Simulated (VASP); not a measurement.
# MgAsIr3 (Pm-3m) in VASP: single point with PBE

Aim: the single point of MgAsIr3 with PBE.

All numbers are computed with VASP 6.6.1; they aren't measurements. Logs are shortened: lines on timing, memory, paths and dates and some standing lists are left out, and cuts for length are marked.

## (1) The cell of the first run

The structure is cubic, space group Pm-3m (No. 221). The conventional cell has a = 4.562 Å, b = 4.562 Å, c = 4.562 Å, α = 90.00°, β = 90.00°, γ = 90.00°. Within 4.2 Å of Mg (site symmetry m-3m) lie 12 Ir at 3.23 Å and 8 As at 3.95 Å. Within 3.0 Å of As (site symmetry m-3m) lie 6 Ir at 2.28 Å. Within 3.0 Å of Ir (site symmetry 4/mmm) lie 2 As at 2.28 Å.

The cell was generated, and may not be a known phase.

## (2) Single point, PBE, collinear spin

INCAR reads:

```
SYSTEM = MgAsIr3
PREC     = Accurate       ! precision mode
ENCUT    = 600            ! plane-wave cutoff, eV
EDIFF    = 1E-6           ! SCF threshold, eV
ISMEAR   = 0              ! smearing method
SIGMA    = 0.1            ! smearing width, eV
LREAL    = .False.        ! projectors in reciprocal space
LASPH    = .True.         ! aspherical terms in the spheres
NELM     = 200            ! most SCF steps
ALGO     = Normal         ! electronic algorithm
ISIF     = 2              ! what is computed and relaxed
LWAVE    = .False.        ! write WAVECAR
LCHARG   = .False.        ! write CHGCAR
ISPIN    = 2              ! spin polarisation
MAGMOM   = 0 0 1 1 1      ! initial moments
LORBIT   = 11             ! projections on sites
LMAXMIX  = 4              ! l up to which the mixer works
GGA      = PE             ! functional
NBANDS   = 29             ! bands
GGA_COMPAT= .False.
```

KPOINTS reads:

```
regular mesh
0
Gamma
  4 4 4
  0 0 0
```

POSCAR reads:

```
MgAsIr3
1.0
    4.5618100423      0.0000000000      0.0000000000
    0.0000000000      4.5618100423      0.0000000000
    0.0000000000      0.0000000000      4.5618100423
Mg As Ir
1 1 3
Direct
    0.0000000000      0.0000000000      0.0000000000
    0.5000000000      0.5000000000      0.5000000000
    0.5000000000      0.5000000000      0.0000000000
    0.0000000000      0.5000000000      0.5000000000
    0.5000000000      0.0000000000      0.5000000000
```

Potentials or basis: VASP PAW PBE potentials, release 64 (Mg, As, Ir).

Started as:

```console
cat potpaw_PBE.64/Mg/POTCAR potpaw_PBE.64/As/POTCAR potpaw_PBE.64/Ir/POTCAR > POTCAR
mpirun -np 1 vasp_std > vasp.out
```

OUTCAR:

```text
SYSTEM = MgAsIr3
   PREC = Accurate
   ENCUT = 600
   EDIFF = 1E-6
   ISMEAR = 0
   LREAL = .False.
   LASPH = .True.
   NELM = 200
   ISIF = 2
   ISPIN = 2
   LORBIT = 11
   GGA = PE

 ion  position               nearest neighbor table
   1  0.000  0.000  0.000-   3 3.23   4 3.23   5 3.23   4 3.23   5 3.23   3 3.23   4 3.23   4 3.23
                             3 3.23   5 3.23   5 3.23   3 3.23
   2  0.500  0.500  0.500-   3 2.28   4 2.28   5 2.28   3 2.28   5 2.28   4 2.28
   3  0.500  0.500  0.000-   2 2.28   2 2.28   4 3.23   5 3.23   1 3.23   4 3.23   5 3.23   1 3.23
                             5 3.23   5 3.23   1 3.23   4 3.23   4 3.23   1 3.23
   4  0.000  0.500  0.500-   2 2.28   2 2.28   3 3.23   5 3.23   1 3.23   3 3.23   1 3.23   5 3.23
                             1 3.23   1 3.23   3 3.23   5 3.23   3 3.23   5 3.23
   5  0.500  0.000  0.500-   2 2.28   2 2.28   3 3.23   4 3.23   1 3.23   3 3.23   1 3.23   3 3.23
                             4 3.23   3 3.23   1 3.23   4 3.23   1 3.23   4 3.23

  LATTYP: Found a simple cubic cell.
 ALAT       =     4.5618100423

  Lattice vectors:

 A1 = (   4.5618100423,   0.0000000000,   0.0000000000)
 A2 = (   0.0000000000,   4.5618100423,   0.0000000000)
 A3 = (   0.0000000000,   0.0000000000,   4.5618100423)

Analysis of symmetry for initial positions (statically):
=====================================================================
 Subroutine PRICEL returns:
 Original cell was already a primitive cell.

 Routine SETGRP: Setting up the symmetry group for a
 simple cubic supercell.

 Subroutine GETGRP returns: Found 48 space group operations
 (whereof 48 operations were pure point group operations)
 out of a pool of 48 trial point group operations.

The static configuration has the point symmetry O_h .

Analysis of symmetry for dynamics (positions and initial velocities):
=====================================================================
 Subroutine PRICEL returns:
 Original cell was already a primitive cell.

 Routine SETGRP: Setting up the symmetry group for a
 simple cubic supercell.

 Subroutine GETGRP returns: Found 48 space group operations
 (whereof 48 operations were pure point group operations)
 out of a pool of 48 trial point group operations.

The dynamic configuration has the point symmetry O_h .

Analysis of structural, dynamic, and magnetic symmetry:
=====================================================================
 Subroutine PRICEL returns:
 Original cell was already a primitive cell.

 Routine SETGRP: Setting up the symmetry group for a
 simple cubic supercell.

 Subroutine GETGRP returns: Found 48 space group operations
 (whereof 48 operations were pure point group operations)
 out of a pool of 48 trial point group operations.

[... 130 lines left out ...]

 number of electron      34.0000007 magnetization      -0.0001115

 Free energy of the ion-electron system (eV)
  ---------------------------------------------------
  ext. energy  EPLUGINS =         0.00000000
  ---------------------------------------------------
  free energy    TOTEN  =       -29.37647507 eV

  energy without entropy =      -29.35426317  energy(sigma->0) =      -29.36536912

 E-fermi :   5.5314     XC(G=0): -11.0664

 val. band max:        5.4930729778   @ k =   0.2500   0.2500   0.2500
 cond. band min:       5.5829144174   @ k =   0.5000   0.2500   0.2500
 fundamental gap:      0.0898414396
 Fermi energy:         5.5314291379

 spin component 1

 k-point     1 :       0.0000    0.0000    0.0000
  band No.  band energies     occupation
      1      -9.3015      1.00000
      2      -0.2950      1.00000
      3       1.2269      1.00000
      4       1.2269      1.00000
      5       1.2269      1.00000
      6       2.0429      1.00000
[... 309 lines left out ...]
     28      16.0883      0.00000
     29      16.0883      0.00000
 Fermi energy:         5.5314291379

 spin component 2

 k-point     1 :       0.0000    0.0000    0.0000
  band No.  band energies     occupation
      1      -9.3016      1.00000
      2      -0.2950      1.00000
      3       1.2269      1.00000
      4       1.2269      1.00000
      5       1.2269      1.00000
      6       2.0428      1.00000
[... 309 lines left out ...]
     28      16.0883      0.00000
     29      16.0883      0.00000

------------------------ aborting loop because EDIFF is reached ----------------------------------------

  FORCE on cell =-STRESS in cart. coord.  units (eV):
  Direction    XX          YY          ZZ          XY          YZ          ZX
  --------------------------------------------------------------------------------------
  -------------------------------------------------------------------------------------
  Total        0.5147821      0.5147821      0.5147821      0.0000000     -0.0000000      0.0000000
  in kB        8.6880530      8.6880530      8.6880530      0.0000000     -0.0000000      0.0000000
  external PRESSURE =       8.6880530 kB  Pullay stress =       0.0000000 kB

 VOLUME and BASIS-vectors are now :
 -----------------------------------------------------------------------------
  energy-cutoff  :      600.00
  volume of cell :       94.93
      direct lattice vectors                 reciprocal lattice vectors
     4.561810042  0.000000000  0.000000000     0.219211232  0.000000000  0.000000000
     0.000000000  4.561810042  0.000000000     0.000000000  0.219211232  0.000000000
     0.000000000  0.000000000  4.561810042     0.000000000  0.000000000  0.219211232

 POSITION                                       TOTAL-FORCE (eV/Angst)
 -----------------------------------------------------------------------------------
      0.00000      0.00000      0.00000         0.000000      0.000000      0.000000
      2.28091      2.28091      2.28091         0.000000      0.000000      0.000000
      2.28091      2.28091      0.00000         0.000000      0.000000      0.000000
      0.00000      2.28091      2.28091         0.000000      0.000000      0.000000
      2.28091      0.00000      2.28091         0.000000      0.000000      0.000000
 -----------------------------------------------------------------------------------
    total drift:                                0.000000      0.000000      0.000000

  FREE ENERGIE OF THE ION-ELECTRON SYSTEM (eV)
  ---------------------------------------------------
  free  energy   TOTEN  =       -29.3764750655 eV

  energy  without entropy=      -29.3542631693  energy(sigma->0) =      -29.36536912

 total charge

# of ion       s       p       d       tot
------------------------------------------
    1        0.134   0.091   0.017   0.242
    2        1.188   1.709   0.261   3.159
    3        0.508   0.445   7.268   8.220
    4        0.508   0.445   7.268   8.220
    5        0.508   0.445   7.268   8.220
--------------------------------------------------
tot          2.845   3.135  22.082  28.062

 magnetization (x)

# of ion       s       p       d       tot
------------------------------------------
    1       -0.000  -0.000  -0.000  -0.000
    2       -0.000  -0.000  -0.000  -0.000
    3        0.000  -0.000   0.000   0.000
    4        0.000  -0.000   0.000   0.000
    5        0.000  -0.000   0.000   0.000
--------------------------------------------------
tot          0.000  -0.000   0.000   0.000
```

It took 38 s on 1 thread of Intel Xeon 8481C, shared host; peak memory 0.27 GiB.

Results:

```
Free energy                                           : -29.3765 eV
Pressure                                              : 0.9 GPa
Band gap on the k mesh                                : zero (filled and empty bands overlap)
Net moment                                            : 0.00 μB per cell
Valence electrons inside the program's atomic spheres : Mg 0.24; As 3.16; Ir 8.22
```

Caveat: spin-orbit coupling is left out, which moves the levels of the heavy elements.

The gap in the log of VASP goes by the Fermi energy; the results here count the filled bands.